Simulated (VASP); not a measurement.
Runs of VASP 6.6.1 on CsCl. The structure is that of space group Pm-3m (No. 221), or close to it. The cells are those of the table. 

| cell | cutoff (eV) | gap on the mesh (eV) | pressure (GPa) |
| --- | --- | --- | --- |
| a = 3.917 Å, 2 atoms | 500 | 5.17 | (c) |
| a = 4.123, b = 4.123, c = 4.020 Å, 2 atoms | 520 | 5.28 | 1.6 |
| a = 4.020, b = 4.020, c = 3.917 Å, 2 atoms | 500 | 5.17 | 3.6 |
| a = 4.226, b = 4.226, c = 4.123 Å, 2 atoms | 500 | 4.98 | 0.2 |
| a = 4.020 Å, 2 atoms | 500 | 5.31 | 2.8 |
| a = 4.329 Å, 2 atoms | 500 | (b) | -1.0 |
| a = 3.917, b = 3.917, c = 4.123 Å, 2 atoms | 500 | 5.12 | 3.6 |
| a = 3.917, b = 3.917, c = 4.020 Å, 2 atoms | 500 | (a) | 4.4 |
| a = 4.020, b = 4.020, c = 4.123 Å, 2 atoms | 500 | 5.27 | 2.1 |
| a = 4.123, b = 4.123, c = 4.329 Å, 2 atoms | 500 | 4.95 | 0.2 |
| a = 4.123, b = 4.123, c = 3.917 Å, 2 atoms | 500 | 5.15 | 2.2 |

Alike in all rows: task single point; level PBE; potentials or basis VASP PAW PBE potentials, release 64 (Cs_sv, Cl); no spin polarisation; k mesh 6 × 6 × 6; smearing gaussian 0.05 eV.

Question: Fill in the values left out.

Answer: (a) 5.16; (b) 4.65; (c) 5.4.

Caveats: spin-orbit coupling is left out, which moves the levels of the heavy elements.

A k mesh can miss the band edges, and the runs leave out spin-orbit coupling on Cs.

Timing: 11 timed runs behind this (PBE single point; inputs of 2 atoms) took 22 to 51 s of wall time each (median 40 s), on one MPI rank of Intel Xeon 8259CL or Intel Xeon Platinum 8488C (Sapphire Rapids). Launch command: `mpirun -np 1 vasp_std > vasp.out`. The hosts were shared, so the times are rough.
